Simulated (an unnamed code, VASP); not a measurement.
## Two plane-wave programs on Au

Contents of INCAR:

```
PREC = Accurate ; ENCUT = 520
EDIFF = 1E-7 ; ISMEAR = 0
SIGMA = 0.15 ; LREAL = False
LASPH = True ; NELM = 80
ALGO = Fast ; ISIF = 2
LWAVE = False ; LCHARG = False
GGA = PS ; NBANDS = 12
```

The input KPOINTS:

```
regular mesh
0
Gamma
  22 22 22
```

File POSCAR:

```
Au
1.0
   -1.7495245116      1.7495245116      1.4870958348
    1.7495245116     -1.7495245116      1.4870958348
    1.7495245116      1.7495245116     -1.4870958348
Au
1
Direct
    0.0000000000      0.0000000000      0.0000000000
```

Input for the unnamed code:

```yaml
crystal:
  lattice:
    - [-1.7495245116, 1.7495245116, 1.4870958348]
    - [1.7495245116, -1.7495245116, 1.4870958348]
    - [1.7495245116, 1.7495245116, -1.4870958348]
  atoms:
    - { symbol: Au, position: [0.0, 0.0, 0.0] }
basis:
  ecutwfc: 420
kpoints:
  mp_grid: { grid: [22, 22, 22] }
hamiltonian:
  xc: pbesol
scf:
  occupations: { method: gaussian, width: 0.15 }
output:
  forces: true
  stress: true
  eigenvalues: true
  write_density: true
  write_potential: true
  elf: true
  volumetric_format: npy
```

Alike in both runs: task single point; functional PBEsol; k mesh 22 × 22 × 22; occupations gaussian, width 0.15 eV; no spin polarisation.

|  | VASP | unnamed code |
| --- | --- | --- |
| version | VASP 6.6.1 | unnamed code |
| potentials or method | VASP PAW PBE potentials, release 64 (Au) | scalar-relativistic, plane waves, PAW |
| plane-wave cutoff (eV) | 520 | 420 |
| valence electrons in the cell | 11 | 19 |

```csv
,VASP,unnamed code,unnamed code less VASP
gap on the k mesh at the Fermi level (eV),none,none,-
pressure (GPa),-9.0,-8.8,+0.19
"traceless stress, the component that is largest in VASP (GPa)",-0.75,-0.73,+0.026
```

VASP's potentials were made for PBE, not for PBEsol. A gap of «none» marks a metal or a gap that the smearing closes. VASP's potentials hold 11 valence electrons a cell and the unnamed code's 19, so a difference there can come from the potentials and not from the codes.

Neither program's run includes spin-orbit coupling.

How long it took:

|  | unnamed code | VASP |
| --- | --- | --- |
| wall time | 29 s | not given |
| run on | 1 thread | 1 core |
| processor | Intel Xeon at 2.5 GHz (Skylake/Cascade Lake) | Intel Xeon 8259CL |
| launch command | `dft run input.yaml --threads 1 --pin off --max-ram 2560MiB --backend cpu --events-out ev --progress --plain --runs-dir out` | `mpirun -np 1 vasp_std > vasp.out` |

Each run was timed once on a host shared with other jobs, which can slow it. A run may also have computed things that aren't shown. The unnamed code was a development build. These times show the scale of the cost.
